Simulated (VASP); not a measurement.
Zr, 2 atoms in the cell. The structure is hexagonal, space group P6_3/mmc (No. 194). Conventional cell: a = 3.239 Å, b = 3.239 Å, c = 5.155 Å, α = 90.00°, β = 90.00°, γ = 120.00°. Within 4.2 Å of Zr (site symmetry -6m2) lie 12 Zr at 3.18 to 3.24 Å. 

```yaml
Program: VASP 6.6.1
Task: single point
Functional: PBE
Potentials_or_basis: VASP PAW PBE potentials, release 64 (Zr_sv)
Cutoff: 500 eV
k_mesh: 7 × 7 × 4
Occupations: fermi-dirac, width 0.05 eV
Spin: no spin polarisation
Dipole_correction: no
Further_INCAR_settings: ALGO = Normal; EDIFF = 1e-06; NBANDS = 19
```

Potentials or basis: VASP PAW PBE potentials, release 64 (Zr_sv).

Launch:

```sh
$ cat potpaw_PBE.64/Zr_sv/POTCAR > POTCAR
$ mpirun -np 1 vasp_std > vasp.out
```

Hardware: 1 thread of Intel(R) Xeon(R) Processor (Emerald Rapids), with other jobs on the host.

Problem. How long does it take, and how much memory?

Solution. It took 29 s on 1 thread of Intel(R) Xeon(R) Processor (Emerald Rapids), with other jobs on the host, peak memory 0.16 GiB. Counts: scf iterations 12, k points 24.
